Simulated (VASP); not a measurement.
Crystal: NdS5.

```
Nd S
1.0
     0.00000    3.80825    3.80825
     3.80825    0.00000    3.80825
     3.80825    3.80825    0.00000
Nd S
1 5
Direct
  0.00000 0.00000 0.00000
  0.75000 0.75000 0.75000
  0.87045 0.37652 0.37652
  0.37652 0.37652 0.37652
  0.37652 0.87045 0.37652
  0.37652 0.37652 0.87045
```

The cell was built from a structure type or drawn by symmetry, and may not be a known phase.

| Item | Value |
| --- | --- |
| Program | VASP 6.6.1 |
| Task | relaxation of cell and atoms |
| Functional | PBE |
| Potentials or basis | VASP PAW PBE potentials, release 64 (Nd, S) |
| Cutoff | 600 eV |
| k mesh | 8 × 8 × 8 |
| Occupations | gaussian, width 0.1 eV |
| Spin | no spin polarisation |

At the start: pressure -4.2 GPa; volume 18.41 Å³/atom.

Q: How do energy, volume and symmetry change on relaxing?

A: Over 10 steps the energy falls by 19.2 meV/atom and the volume is 17.30 Å³/atom (-6.1 %); space group F-43m (No. 216, to 0.1 Å) before and after.

Step by step:
| step | energy change (eV) | largest force (eV/Å) | pressure (GPa) | volume (Å³) |
| --- | --- | --- | --- | --- |
| 1 | 0.0000 | 0.3083 | -4.25 | 110.46 |
| 2 | -0.1076 | 0.1862 | 0.79 | 102.84 |
| 3 | -0.1088 | 0.2000 | 0.27 | 103.48 |
| 4 | -0.1144 | 0.0684 | 0.18 | 103.62 |
| 5 | -0.1153 | 0.0053 | 0.12 | 103.69 |
| 6 | -0.1153 | 0.0002 | 0.14 | 103.70 |
| 7 | -0.1153 | 0.0059 | 0.14 | 103.71 |
| 8 | -0.1153 | 0.0033 | -0.12 | 103.96 |
| 9 | -0.1153 | 0.0053 | -0.14 | 103.83 |
| 10 | -0.1153 | 0.0064 | 0.08 | 103.77 |

Final structure:
```
Nd S
1.0
     0.00000    3.72977    3.72977
     3.72977    0.00000    3.72977
     3.72977    3.72977    0.00000
Nd S
1 5
Cartesian
  0.0000 0.0000 0.0000
  5.5947 5.5947 5.5947
  2.7917 4.6679 4.6679
  2.7917 2.7917 2.7917
  4.6679 2.7917 4.6679
  4.6679 4.6679 2.7917
```

Caveat: the run has no spin polarisation; semilocal functionals describe open f shells poorly, which spoils levels, moments and volumes.

The PBE cell relaxation behind this (6 atoms in its input) took 14 min of wall time on one MPI rank of Intel Xeon 6975P-C (Granite Rapids). The command was `mpirun -np 1 vasp_std > vasp.out`. The host was shared with other jobs.
